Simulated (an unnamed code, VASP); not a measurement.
## Two plane-wave programs on FePt

```
Fe Pt
1.0
     1.92731   -1.92837    0.00000
     1.92731    1.92837    0.00000
     0.00000    0.00000    3.76331
Fe Pt
1 1
Direct
  0.50000 0.50000 0.50000
  0.00000 0.00000 0.00000
```

Alike in both runs: functional PBE; k mesh 8 × 8 × 4; occupations gaussian, width 0.1 eV; collinear spin.

The unnamed code relaxed the structure, and its values are those at the end. VASP's run is a single point on that final structure, the one shown.

|  | VASP | unnamed code |
| --- | --- | --- |
| version | VASP 6.6.1 | unnamed code |
| potentials or method | VASP PAW PBE potentials, release 64 (Fe, Pt) | scalar-relativistic, plane waves, PAW |
| plane-wave cutoff (eV) | 600 | 420 |
| valence electrons in the cell | 18 | 34 |

The unnamed code gave:

* gap on the k mesh at the Fermi level (eV): none
* pressure (GPa): 0.0
* net moment per atom (μB): 1.64
* size of the moment on the site where the two differ most (μB): 0.39

Estimate VASP's values.

gap on the k mesh at the Fermi level (eV): none; pressure (GPa): -0.4; net moment per atom (μB): 1.64; size of the moment on the site where the two differ most (μB): 0.34.

Site moments also hang on the region over which each program counts them. A gap of «none» marks a metal or a gap that the smearing closes. The functional is the same, so the differences come from potentials, cutoffs and numerics. VASP's potentials hold 18 valence electrons a cell and the unnamed code's 34, so a difference there can come from the potentials and not from the codes.

The k mesh is coarse, so the values compare programs but aren't converged. Neither program's run includes spin-orbit coupling.

Run times:

- unnamed code: 175 s of wall time on 1 thread of an Intel Xeon at 2.5 GHz (Skylake/Cascade Lake), started by `dft run input.yaml --threads 1 --pin off --max-ram 2560MiB --backend cpu --events-out ev --progress --plain --runs-dir out`.

Each run was timed once on a shared host, so it is rough. The unnamed code's time covers its whole relaxation, of 13 steps. The unnamed code was a development build. These times show the scale of the cost.
